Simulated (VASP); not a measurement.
# W (P6_3/mmc) in VASP: notebook, part 3 of 3

VASP 6.6.1.

### Step 6. Single point, r2SCAN (16.96 Å³/atom)

This run uses another cell than the first one, of 16.96 Å³/atom.

File POSCAR:

```
W
1.0
    2.7928603294      0.0000000000      0.0000000000
   -1.3964301647      2.4186879945      0.0000000000
    0.0000000000      0.0000000000      5.0207128962
W
2
Direct
    0.3333333333      0.6666666667      0.2500000000
    0.6666666667      0.3333333333      0.7500000000
```

File INCAR.step1:

```
SYSTEM = W
ALGO     = Normal         ! electronic algorithm
EDIFF    = 1E-4           ! SCF threshold, eV
ENCUT    = 520            ! plane-wave cutoff, eV
GGA      = PE             ! functional
ISMEAR   = -1             ! smearing method
LASPH    = .TRUE.         ! aspherical terms in the spheres
LCHARG   = .FALSE.        ! write CHGCAR
LREAL    = .FALSE.        ! projectors in reciprocal space
LWAVE    = .TRUE.         ! write WAVECAR
NBANDS   = 21             ! bands
NELM     = 80             ! most SCF steps
PREC     = Accurate       ! precision mode
SIGMA    = 0.1            ! smearing width, eV
```

File INCAR.step2:

```
SYSTEM = W
ALGO     = Normal         ! electronic algorithm
EDIFF    = 1E-6           ! SCF threshold, eV
ENCUT    = 520            ! plane-wave cutoff, eV
ISIF     = 2              ! what is computed and relaxed
ISMEAR   = -1             ! smearing method
ISTART   = 1            
LASPH    = .TRUE.         ! aspherical terms in the spheres
LCHARG   = .TRUE.         ! write CHGCAR
LELF     = .TRUE.         ! ELF
LMIXTAU  = .TRUE.       
LREAL    = .FALSE.        ! projectors in reciprocal space
LVHAR    = .TRUE.       
LWAVE    = .FALSE.        ! write WAVECAR
METAGGA  = R2SCAN         ! meta-GGA
NBANDS   = 21             ! bands
NELM     = 80             ! most SCF steps
PREC     = Accurate       ! precision mode
SIGMA    = 0.1            ! smearing width, eV
```

File KPOINTS:

```
k-points
0
G
  15 15 7
  0 0 0
```

Potentials or basis: VASP PAW PBE potentials, release 64 (W_sv).

Started as:

```
$ cat potpaw_PBE.64/W_sv/POTCAR > POTCAR
$ cp INCAR.step1 INCAR
$ mpirun -np 1 vasp_std > vasp.out
$ cp INCAR.step2 INCAR
$ mpirun -np 1 vasp_std > vasp.out
```

OUTCAR:

```text
SYSTEM = W
   EDIFF = 1E-6
   ENCUT = 520
   ISIF = 2
   ISMEAR = -1
   ISTART = 1
   LASPH = .TRUE.
   LREAL = .FALSE.
   METAGGA = R2SCAN
   NELM = 80
   PREC = Accurate

 ion  position               nearest neighbor table
   1  0.333  0.667  0.250-   2 2.98   2 2.98   2 2.98   2 2.98   2 2.98   2 2.98
   2  0.667  0.333  0.750-   1 2.98   1 2.98   1 2.98   1 2.98   1 2.98   1 2.98

  LATTYP: Found a hexagonal cell.
 ALAT       =     2.7928603294
 C/A-ratio  =     1.7976956611

  Lattice vectors:

 A1 = (   2.7928603294,   0.0000000000,   0.0000000000)
 A2 = (  -1.3964301647,   2.4186879945,   0.0000000000)
 A3 = (   0.0000000000,   0.0000000000,   5.0207128962)

Analysis of symmetry for initial positions (statically):
=====================================================================
 Subroutine PRICEL returns:
 Original cell was already a primitive cell.

 Routine SETGRP: Setting up the symmetry group for a
 hexagonal supercell.

 Subroutine GETGRP returns: Found 24 space group operations
 (whereof 12 operations were pure point group operations)
 out of a pool of 24 trial point group operations.

The static configuration has the point symmetry D_3d.
 The point group associated with its full space group is D_6h.

Analysis of symmetry for dynamics (positions and initial velocities):
=====================================================================
 Subroutine PRICEL returns:
 Original cell was already a primitive cell.

 Routine SETGRP: Setting up the symmetry group for a
 hexagonal supercell.

 Subroutine GETGRP returns: Found 24 space group operations
 (whereof 12 operations were pure point group operations)
 out of a pool of 24 trial point group operations.

The dynamic configuration has the point symmetry D_3d.
 The point group associated with its full space group is D_6h.

 Subroutine INISYM returns: Found 24 space group operations
 (whereof 12 operations are pure point group operations),
 and found     1 'primitive' translations

----------------------------------------------------------------------------------------

                                     Primitive cell

  volume of cell :      33.9152

  direct lattice vectors                    reciprocal lattice vectors
     2.792860329  0.000000000  0.000000000     0.358055857  0.206723646  0.000000000
    -1.396430165  2.418687994  0.000000000     0.000000000  0.413447291  0.000000000
     0.000000000  0.000000000  5.020712896     0.000000000  0.000000000  0.199174902

  length of vectors
     2.792860329  2.792860329  5.020712896     0.413447291  0.413447291  0.199174902

  position of ions in fractional coordinates (direct lattice)
     0.333333333  0.666666667  0.250000000
     0.666666667  0.333333333  0.750000000

  ion indices of the primitive-cell ions
   primitive index   ion index
                 1           1
                 2           2

----------------------------------------------------------------------------------------

 KPOINTS: k-points

Automatic generation of k-mesh.
 Grid dimensions read from file:
 generate k-points for:   15   15    7

 Generating k-lattice:

  Cartesian coordinates                     Fractional coordinates (reciprocal lattice)
     0.023870390  0.013781576  0.000000000     0.066666667  0.000000000  0.000000000
     0.000000000  0.027563153  0.000000000     0.000000000  0.066666667  0.000000000
     0.000000000  0.000000000  0.028453557     0.000000000  0.000000000  0.142857143

  Length of vectors
     0.027563153  0.027563153  0.028453557

  Shift w.r.t. Gamma in fractional coordinates (k-lattice)
     0.000000000  0.000000000  0.000000000

 Subroutine IBZKPT returns following result:
 ===========================================

 Found    108 irreducible k-points:

 Following reciprocal coordinates:
            Coordinates               Weight
  0.000000  0.000000  0.000000      1.000000
  0.066667  0.000000  0.000000      6.000000
  0.133333  0.000000  0.000000      6.000000
  0.200000  0.000000  0.000000      6.000000
  0.266667  0.000000  0.000000      6.000000
  0.333333  0.000000  0.000000      6.000000
[... 16 lines left out ...]
  0.333333  0.200000  0.000000     12.000000
  0.400000  0.200000  0.000000      6.000000
 [... further k-points ...]
   k-points           NKPTS =    108   k-points in BZ     NKDIM =    108   number of bands    NBANDS=     21
   number of dos      NEDOS =    301   number of ions     NIONS =      2
   total plane-waves  NPLWV =  23040
   dimension x,y,z NGX =    24 NGY =   24 NGZ =   40
   dimension x,y,z NGXF=    48 NGYF=   48 NGZF=   80
   ions per type =               2
   NGX,Y,Z   is equivalent  to a cutoff of  14.29, 14.29, 13.24 a.u.
   NGXF,Y,Z  is equivalent  to a cutoff of  28.57, 28.57, 26.49 a.u.
 SYSTEM =  W
   PREC   = accura    normal or accurate (medium, high low for compatibility)
   ISTART =      1    job   : 0-new  1-cont  2-samecut
   ICHARG =      0    charge: 1-file 2-atom 10-const
   ISPIN  =      1    spin polarized calculation?
   LNONCOLLINEAR =      F non collinear calculations
   LSORBIT =      F    spin-orbit coupling
   LASPH  =      T    aspherical Exc in radial PAW
   ENCUT  =  520.0 eV  38.22 Ry    6.18 a.u.   5.19  5.19  9.34*2*pi/ulx,y,z
   NELM   =     80;   NELMIN=  2; NELMDL=  0     # of ELM steps
   EDIFF  = 0.1E-05   stopping-criterion for ELM
   LREAL  =      F    real-space projection
   EDIFFG = 0.1E-04   stopping-criterion for IOM
   NSW    =      0    number of steps for IOM
   IBRION =     -1    ionic relax: 0-MD 1-quasi-New 2-CG
   NFREE  =      0    steps in history (QN), initial steepest desc. (CG)
   ISIF   =      2    stress and relaxation
   ISYM   =      2    0-nonsym 1-usesym 2-fastsym
   POTIM  = 0.5000    time-step for ionic-motion
   TEBEG  =    0.0;   TEEND  =   0.0 temperature during run
   PSTRESS=    0.0 pullay stress
   NELECT =      28.0000    total number of electrons
   NUPDOWN=      -1.0000    fix difference up-down
   EMIN   =  10.00;   EMAX   =-10.00  energy-range for DOS
   EFERMI =   0.00;   METHOD = LEGACY
   ISMEAR =    -1;   SIGMA  =   0.10  broadening in eV -4-tet -1-fermi 0-gaus
   EFERMI_NEDOS =   21; number of points for ismear=-14 and -15
   IALGO  =     38    algorithm
   IMIX   =      4    mixing-type and parameters
     AMIX     =   0.40;   BMIX     =  1.00
     AMIX_MAG =   1.60;   BMIX_MAG =  1.00
  volume/ion in A,a.u.               =      16.96       114.44
  Fermi-wavevector in a.u.,A,eV,Ry     =   1.535781  2.902206 32.091028  2.358624
  Thomas-Fermi vector in A             =   2.642522
   LORBIT       =      0    0 simple, 1 ext, 2 COOP (PROOUT), +10 PAW based schemes
   METAGGA = R2SCAN    functional components
   LHFCALC =     F    Hartree Fock is set to
   AEXX    =    0.0000 exact exchange contribution
   IVDW    =     0    specifies the selected vdW correction
   LEPSILON=     F    determine dielectric tensor
   LRPA    =     F    only Hartree local field effects (RPA)
 non-spin polarized calculation
  energy-cutoff  :      520.00
  volume of cell :       33.92
 maximum number of plane-waves:       925
 NGX is ok and might be reduce to    24

 number of electron      27.9999999 magnetization

 Free energy of the ion-electron system (eV)
  ---------------------------------------------------
  ext. energy  EPLUGINS =         0.00000000
  ---------------------------------------------------
  free energy    TOTEN  =      -101.55604259 eV

  energy without entropy =     -101.49355894  energy(sigma->0) =     -101.52480077

 E-fermi :  10.0137     XC(G=0): -14.5056

 val. band max:       10.0015564057   @ k =   0.4000   0.0667   0.4286
 cond. band min:      10.0190181189   @ k =   0.1333   0.1333   0.0000
 fundamental gap:      0.0174617131
 Fermi energy:        10.0136944897

 k-point     1 :       0.0000    0.0000    0.0000
  band No.  band energies     occupation
      1     -65.7771      2.00000
      2     -65.7106      2.00000
      3     -29.7963      2.00000
      4     -28.9479      2.00000
      5     -28.7177      2.00000
      6     -28.7177      2.00000
[... 13 lines left out ...]
     20      14.4056      0.00000
     21      18.7380      0.00000
[... 529 lines left out ...]
 k-point    24 :       0.4000    0.2000    0.0000
  band No.  band energies     occupation
      1     -65.6387      2.00000
      2     -65.6253      2.00000
      3     -29.7263      2.00000
      4     -29.6160      2.00000
      5     -29.2800      2.00000
      6     -29.2565      2.00000
[... 13 lines left out ...]
     20      18.4111      0.00000
     21      19.5275      0.00000

 [... further k-points ...]

------------------------ aborting loop because EDIFF is reached ----------------------------------------

  FORCE on cell =-STRESS in cart. coord.  units (eV):
  Direction    XX          YY          ZZ          XY          YZ          ZX
  --------------------------------------------------------------------------------------
  -------------------------------------------------------------------------------------
  Total       -2.2024917     -2.2024917     -1.7508825     -0.0000000      0.0000000      0.0000000
  in kB     -104.0472030   -104.0472030    -82.7128776     -0.0000000      0.0000000      0.0000000
  external PRESSURE =     -96.9357612 kB  Pullay stress =       0.0000000 kB

 VOLUME and BASIS-vectors are now :
 -----------------------------------------------------------------------------
  energy-cutoff  :      520.00
  volume of cell :       33.92
      direct lattice vectors                 reciprocal lattice vectors
     2.792860329  0.000000000  0.000000000     0.358055857  0.206723646  0.000000000
    -1.396430165  2.418687994  0.000000000     0.000000000  0.413447291  0.000000000
     0.000000000  0.000000000  5.020712896     0.000000000  0.000000000  0.199174902

 POSITION                                       TOTAL-FORCE (eV/Angst)
 -----------------------------------------------------------------------------------
     -0.00000      1.61246      1.25518         0.000000     -0.000000      0.000000
      1.39643      0.80623      3.76553        -0.000000      0.000000      0.000000
 -----------------------------------------------------------------------------------
    total drift:                               -0.000000      0.000000     -0.000000

  FREE ENERGIE OF THE ION-ELECTRON SYSTEM (eV)
  ---------------------------------------------------
  free  energy   TOTEN  =      -101.5560425901 eV

  energy  without entropy=     -101.4935589438  energy(sigma->0) =     -101.52480077
```

It took 2.7 min on 1 thread of Intel Xeon Platinum 8488C (Sapphire Rapids), shared host; peak memory 0.2 GiB.

What came out:

```yaml
Free_energy: -101.5560 eV
Pressure: -9.7 GPa
Band_gap_on_the_k_mesh: zero (bands 14 and 15 overlap by 1.72 eV)
```

Caveat: the cell stands under tension; the PAW data sets were made with another functional, which shifts forces and pressure a little; spin-orbit coupling is left out, which moves the levels of the heavy elements.

### Step 7. Overview

| cell | gap on the mesh (eV) | pressure (GPa) |
| --- | --- | --- |
| a = 2.642, b = 2.642, c = 4.749 Å, angles 90.0, 90.0, 120.0°, 2 atoms | none | 50.6 |
| a = 2.681, b = 2.681, c = 4.820 Å, angles 90.0, 90.0, 120.0°, 2 atoms | none | 30.8 |
| a = 2.719, b = 2.719, c = 4.889 Å, angles 90.0, 90.0, 120.0°, 2 atoms | none | 14.5 |
| a = 2.757, b = 2.757, c = 4.956 Å, angles 90.0, 90.0, 120.0°, 2 atoms | none | 1.2 |
| a = 2.793, b = 2.793, c = 5.021 Å, angles 90.0, 90.0, 120.0°, 2 atoms | none | -9.7 |

Alike in all rows: task single point; level r2SCAN; potentials or basis VASP PAW PBE potentials, release 64 (W_sv); no spin polarisation; k mesh 15 × 15 × 7; cutoff (eV) 520; smearing fermi-dirac 0.1 eV.

Caveats: the PAW data sets were made with another functional, which shifts forces and pressure a little; spin-orbit coupling is left out, which moves the levels of the heavy elements; the stress differs along the axes, from 43 to 55 GPa (at least some runs); the stress differs along the axes, from 26 to 33 GPa (at least some runs); the cell stands under pressure (at least some runs); the cell stands under tension (at least some runs).

Absolute energies hang on the potentials; compare differences alone.

The gap in the log of VASP goes by the Fermi energy; the results here count the filled bands.